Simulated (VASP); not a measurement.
# AlN in VASP: single point with PBE

Aim: the single point of AlN with PBE.

Program: VASP 6.6.1. These are calculated values, not measurements. Logs are shortened: lines on timing, memory, paths and dates and some standing lists are left out, and cuts for length are marked.

### 1 The cell of the first run

The cell holds a slab with vacuum, 18 atoms: a = 3.113 Å, b = 4.403 Å, c = 26.452 Å, α = 90.00°, β = 90.00°, γ = 90.00°.

### 2 Single point, PBE

INCAR

```
SYSTEM = AlN
PREC = Accurate
ENCUT = 520
EDIFF = 1E-6
ISMEAR = 0
SIGMA = 0.03
LREAL = .FALSE.
LASPH = .TRUE.
NELM = 120
ALGO = Normal
ISIF = 2
LWAVE = .FALSE.
LCHARG = .FALSE.
LDIPOL = .TRUE.
IDIPOL = 3
DIPOL = 0.5 0.5 0.500
GGA = PE
NBANDS = 51
GGA_COMPAT = .FALSE.
NELMDL = -8
```

KPOINTS

```
regular mesh
0
G
  8 6 1
  0 0 0
```

POSCAR

```
AlN
1.0
    3.1130547311      0.0000000000      0.0000000000
    0.0000000000      4.4025242234      0.0000000000
    0.0000000000      0.0000000000     26.4522080690
Al N
9 9
Direct
    0.0000000000      0.0000000000      0.2646281922
    0.5000000000      0.5000000000      0.3234725691
    0.0000000000      0.0000000000      0.3823131461
    0.5000000000      0.5000000000      0.4411575230
    0.0000000000      0.0000000000      0.5000018999
    0.5000000000      0.5000000000      0.5588424770
    0.0000000000      0.0000000000      0.6176868539
    0.5000000000      0.5000000000      0.6765274309
    0.0000000000      0.0000000000      0.7353718078
    0.5000000000      0.2500000000      0.2646281922
    0.0000000000      0.7500000000      0.3234725691
    0.5000000000      0.2500000000      0.3823131461
    0.0000000000      0.7500000000      0.4411575230
    0.5000000000      0.2500000000      0.5000018999
    0.0000000000      0.7500000000      0.5588424770
    0.5000000000      0.2500000000      0.6176868539
    0.0000000000      0.7500000000      0.6765274309
    0.5000000000      0.2500000000      0.7353718078
```

Potentials or basis: VASP PAW PBE potentials, release 64 (Al, N).

On the command line:

```
$ cat potpaw_PBE.64/Al/POTCAR potpaw_PBE.64/N/POTCAR > POTCAR
$ mpirun -np 1 vasp_std > vasp.out
```

OUTCAR:

```text
SYSTEM = AlN
   PREC = Accurate
   ENCUT = 520
   EDIFF = 1E-6
   ISMEAR = 0
   LREAL = .FALSE.
   LASPH = .TRUE.
   NELM = 120
   ISIF = 2
   GGA = PE
   NELMDL = -8

 ion  position               nearest neighbor table
   1  0.000  0.000  0.265-  10 1.91  10 1.91  11 1.91   3 3.11   2 3.11   2 3.11   2 3.11   2 3.11

   2  0.500  0.500  0.323-  12 1.91  11 1.91  11 1.91  10 1.91   3 3.11   3 3.11   3 3.11   3 3.11
                             4 3.11   1 3.11   1 3.11   1 3.11   1 3.11
   3  0.000  0.000  0.382-  11 1.91  12 1.91  12 1.91  13 1.91   2 3.11   2 3.11   2 3.11   2 3.11
                             1 3.11   4 3.11   4 3.11   4 3.11   4 3.11   5 3.11
   4  0.500  0.500  0.441-  13 1.91  13 1.91  14 1.91  12 1.91   2 3.11   6 3.11   5 3.11   3 3.11
                             5 3.11   3 3.11   5 3.11   3 3.11   3 3.11   5 3.11
   5  0.000  0.000  0.500-  15 1.91  14 1.91  14 1.91  13 1.91   6 3.11   6 3.11   6 3.11   6 3.11
                             7 3.11   4 3.11   4 3.11   4 3.11   4 3.11   3 3.11
   6  0.500  0.500  0.559-  14 1.91  15 1.91  15 1.91  16 1.91   5 3.11   5 3.11   5 3.11   5 3.11
                             8 3.11   4 3.11   7 3.11   7 3.11   7 3.11   7 3.11
   7  0.000  0.000  0.618-  17 1.91  16 1.91  16 1.91  15 1.91   8 3.11   8 3.11   8 3.11   8 3.11
                             9 3.11   5 3.11   6 3.11   6 3.11   6 3.11   6 3.11
   8  0.500  0.500  0.677-  16 1.91  17 1.91  17 1.91  18 1.91   7 3.11   7 3.11   7 3.11   7 3.11
                             6 3.11   9 3.11   9 3.11   9 3.11   9 3.11
   9  0.000  0.000  0.735-  18 1.91  18 1.91  17 1.91   7 3.11   8 3.11   8 3.11   8 3.11   8 3.11

  10  0.500  0.250  0.265-   1 1.91   1 1.91   2 1.91
  11  0.000  0.750  0.323-   3 1.91   2 1.91   2 1.91   1 1.91
  12  0.500  0.250  0.382-   2 1.91   3 1.91   3 1.91   4 1.91
  13  0.000  0.750  0.441-   4 1.91   4 1.91   5 1.91   3 1.91
  14  0.500  0.250  0.500-   6 1.91   5 1.91   5 1.91   4 1.91
  15  0.000  0.750  0.559-   5 1.91   6 1.91   6 1.91   7 1.91
  16  0.500  0.250  0.618-   8 1.91   7 1.91   7 1.91   6 1.91
  17  0.000  0.750  0.677-   7 1.91   8 1.91   8 1.91   9 1.91
  18  0.500  0.250  0.735-   9 1.91   9 1.91   8 1.91

  LATTYP: Found a simple orthorhombic cell.
 ALAT       =     3.1130547311
 B/A-ratio  =     1.4142135631
 C/A-ratio  =     8.4971869607

  Lattice vectors:

 A1 = (   3.1130547311,   0.0000000000,   0.0000000000)
 A2 = (   0.0000000000,   4.4025242234,   0.0000000000)
 A3 = (   0.0000000000,   0.0000000000,  26.4522080690)

Analysis of symmetry for initial positions (statically):
=====================================================================
 Subroutine PRICEL returns:
 Original cell was already a primitive cell.

 Routine SETGRP: Setting up the symmetry group for a
 simple orthorhombic supercell.

 Subroutine GETGRP returns: Found  4 space group operations
 (whereof  4 operations were pure point group operations)
 out of a pool of  8 trial point group operations.

The static configuration has the point symmetry C_2v.

Analysis of symmetry for dynamics (positions and initial velocities):
=====================================================================
 Subroutine PRICEL returns:
 Original cell was already a primitive cell.

 Routine SETGRP: Setting up the symmetry group for a
 simple orthorhombic supercell.

 Subroutine GETGRP returns: Found  4 space group operations
 (whereof  4 operations were pure point group operations)
 out of a pool of  8 trial point group operations.

The dynamic configuration has the point symmetry C_2v.

 Subroutine INISYM returns: Found  4 space group operations
 (whereof  4 operations are pure point group operations),
 and found     1 'primitive' translations

----------------------------------------------------------------------------------------

                                     Primitive cell

  volume of cell :     362.5354

  direct lattice vectors                    reciprocal lattice vectors
     3.113054731  0.000000000  0.000000000     0.321227889  0.000000000  0.000000000
     0.000000000  4.402524223  0.000000000     0.000000000  0.227142419  0.000000000
[... 48 lines left out ...]
 KPOINTS: regular mesh

Automatic generation of k-mesh.
 Grid dimensions read from file:
 generate k-points for:    8    6    1

 Generating k-lattice:

  Cartesian coordinates                     Fractional coordinates (reciprocal lattice)
     0.040153486  0.000000000  0.000000000     0.125000000  0.000000000  0.000000000
     0.000000000  0.037857070  0.000000000     0.000000000  0.166666667  0.000000000
     0.000000000  0.000000000  0.037804027     0.000000000  0.000000000  1.000000000

  Length of vectors
     0.040153486  0.037857070  0.037804027

  Shift w.r.t. Gamma in fractional coordinates (k-lattice)
     0.000000000  0.000000000  0.000000000

 Subroutine IBZKPT returns following result:
 ===========================================

 Found     20 irreducible k-points:

 Following reciprocal coordinates:
            Coordinates               Weight
  0.000000  0.000000  0.000000      1.000000
  0.125000  0.000000  0.000000      2.000000
  0.250000  0.000000  0.000000      2.000000
  0.375000  0.000000  0.000000      2.000000
  0.500000  0.000000  0.000000      1.000000
  0.000000  0.166667  0.000000      2.000000
[... 12 lines left out ...]
  0.375000  0.500000  0.000000      2.000000
  0.500000  0.500000  0.000000      1.000000
   k-points           NKPTS =     20   k-points in BZ     NKDIM =     20   number of bands    NBANDS=     51
   number of dos      NEDOS =    301   number of ions     NIONS =     18
   total plane-waves  NPLWV = 172800
   dimension x,y,z NGX =    24 NGY =   36 NGZ =  200
   dimension x,y,z NGXF=    48 NGYF=   72 NGZF=  400
   ions per type =               9   9
   NGX,Y,Z   is equivalent  to a cutoff of  12.82, 13.59, 12.57 a.u.
   NGXF,Y,Z  is equivalent  to a cutoff of  25.63, 27.19, 25.14 a.u.
 SYSTEM =  AlN
   PREC   = accura    normal or accurate (medium, high low for compatibility)
   ISTART =      0    job   : 0-new  1-cont  2-samecut
   ICHARG =      2    charge: 1-file 2-atom 10-const
   ISPIN  =      1    spin polarized calculation?
   LNONCOLLINEAR =      F non collinear calculations
   LSORBIT =      F    spin-orbit coupling
   LASPH  =      T    aspherical Exc in radial PAW
   ENCUT  =  520.0 eV  38.22 Ry    6.18 a.u.   5.79  8.19 49.18*2*pi/ulx,y,z
   NELM   =    120;   NELMIN=  2; NELMDL= -8     # of ELM steps
   EDIFF  = 0.1E-05   stopping-criterion for ELM
   LREAL  =      F    real-space projection
   EDIFFG = 0.1E-04   stopping-criterion for IOM
   NSW    =      0    number of steps for IOM
   IBRION =     -1    ionic relax: 0-MD 1-quasi-New 2-CG
   NFREE  =      0    steps in history (QN), initial steepest desc. (CG)
   ISIF   =      2    stress and relaxation
   ISYM   =      2    0-nonsym 1-usesym 2-fastsym
   POTIM  = 0.5000    time-step for ionic-motion
   TEBEG  =    0.0;   TEEND  =   0.0 temperature during run
   PSTRESS=    0.0 pullay stress
   NELECT =      72.0000    total number of electrons
   NUPDOWN=      -1.0000    fix difference up-down
   EMIN   =  10.00;   EMAX   =-10.00  energy-range for DOS
   EFERMI =   0.00;   METHOD = LEGACY
   ISMEAR =     0;   SIGMA  =   0.03  broadening in eV -4-tet -1-fermi 0-gaus
   EFERMI_NEDOS =   21; number of points for ismear=-14 and -15
   IALGO  =     38    algorithm
   IMIX   =      4    mixing-type and parameters
     AMIX     =   0.40;   BMIX     =  1.00
     AMIX_MAG =   1.60;   BMIX_MAG =  1.00
  volume/ion in A,a.u.               =      20.14       135.92
  Fermi-wavevector in a.u.,A,eV,Ry     =   0.955144  1.804960 12.412596  0.912300
  Thomas-Fermi vector in A             =   2.083955
   LORBIT       =      0    0 simple, 1 ext, 2 COOP (PROOUT), +10 PAW based schemes
   GGA     = PE    functional components
   LHFCALC =     F    Hartree Fock is set to
   AEXX    =    0.0000 exact exchange contribution
   IVDW    =     0    specifies the selected vdW correction
   LEPSILON=     F    determine dielectric tensor
   LRPA    =     F    only Hartree local field effects (RPA)
 non-spin polarized calculation
 Gauss-broadening in eV      SIGMA  =   0.03
  energy-cutoff  :      520.00
  volume of cell :      362.54
 maximum number of plane-waves:      9836
 NGX is ok and might be reduce to    24
   NGX = 11   NGY = 17   NGZ = 99

 number of electron      71.9999989 magnetization

 dipolmoment           0.000000      0.000000     -0.000393 electrons x Angstroem

 Free energy of the ion-electron system (eV)
  ---------------------------------------------------
  ext. energy  EPLUGINS =         0.00000000
  ---------------------------------------------------
  free energy    TOTEN  =      -128.82919678 eV

  energy without entropy =     -128.82919678  energy(sigma->0) =     -128.82919678

 E-fermi :   1.2644     XC(G=0):  -6.4380

 val. band max:        1.1259059456   @ k =   0.5000   0.0000   0.0000
 cond. band min:       2.6032466533   @ k =   0.0000   0.0000   0.0000
 fundamental gap:      1.4773407077
 Fermi energy:         1.2643699439

 k-point     1 :       0.0000    0.0000    0.0000
  band No.  band energies     occupation
      1     -14.3501      2.00000
      2     -14.0206      2.00000
      3     -13.5392      2.00000
      4     -12.9488      2.00000
      5     -12.3395      2.00000
      6     -11.9652      2.00000
[... 1009 lines left out ...]
     47       8.0593      0.00000
     48       8.6532      0.00000
 [bands above 48 left out]

------------------------ aborting loop because EDIFF is reached ----------------------------------------

 vacuum level on the upper side and lower side of the slab       (xc-potential included)        -0.162        -0.157

  FORCE on cell =-STRESS in cart. coord.  units (eV):
  Direction    XX          YY          ZZ          XY          YZ          ZX
  --------------------------------------------------------------------------------------
  -------------------------------------------------------------------------------------
  Total       -3.3198707     -7.4039548     -3.1363378      0.0000000      0.0000000      0.0000000
  in kB      -14.6717297    -32.7207988    -13.8606300      0.0000000      0.0000000      0.0000000
  external PRESSURE =     -20.4177195 kB  Pullay stress =       0.0000000 kB

 VOLUME and BASIS-vectors are now :
 -----------------------------------------------------------------------------
  energy-cutoff  :      520.00
  volume of cell :      362.54
      direct lattice vectors                 reciprocal lattice vectors
     3.113054731  0.000000000  0.000000000     0.321227889  0.000000000  0.000000000
     0.000000000  4.402524223  0.000000000     0.000000000  0.227142419  0.000000000
     0.000000000  0.000000000 26.452208069     0.000000000  0.000000000  0.037804027

 POSITION                                       TOTAL-FORCE (eV/Angst)
 -----------------------------------------------------------------------------------
      0.00000      0.00000      7.00000        -0.000000      2.565521      1.692749
      1.55653      2.20126      8.55656         0.000000     -0.502683     -0.686269
      0.00000      0.00000     10.11303        -0.000000      0.271307     -0.031667
      1.55653      2.20126     11.66959        -0.000000     -0.076958     -0.028139
      0.00000      0.00000     13.22615        -0.000000      0.055158      0.000000
      1.55653      2.20126     14.78262        -0.000000     -0.076958      0.028139
[... 10 lines left out ...]
      0.00000      3.30189     17.89564        -0.000000     -0.461076      0.491854
      1.55653      1.10063     19.45221        -0.000000     -1.817779      0.652584
 -----------------------------------------------------------------------------------
    total drift:                                0.000000     -0.000222     -0.059780

  FREE ENERGIE OF THE ION-ELECTRON SYSTEM (eV)
  ---------------------------------------------------
  free  energy   TOTEN  =      -128.8291967801 eV

  energy  without entropy=     -128.8291967801  energy(sigma->0) =     -128.82919678

 vacuum level on the upper side and lower side of the slab         5.913         5.918
```

Wall time 16 min (1 thread of Oxide Virtual Turin-like, shared host); peak memory 0.52 GiB.

Results:

- Free energy: -128.8292 eV
- Largest force: 3.074 eV/Å
- Band gap on the k mesh: 1.48 eV (least direct gap 1.82 eV)

Forces on the atoms (eV/Å):
```
Al   0.000  2.566  1.693
Al   0.000 -0.503 -0.686
Al   0.000  0.271 -0.032
Al   0.000 -0.077 -0.028
Al   0.000  0.055  0.000
Al   0.000 -0.077  0.028
Al   0.000  0.271  0.032
Al   0.000 -0.503  0.686
Al   0.000  2.566 -1.693
N    0.000 -1.818 -0.653
N    0.000 -0.461 -0.492
N    0.000  0.008  0.243
N    0.000 -0.015 -0.047
N    0.000  0.002  0.000
N    0.000 -0.015  0.047
N    0.000  0.008 -0.243
N    0.000 -0.461  0.492
N    0.000 -1.818  0.653
```
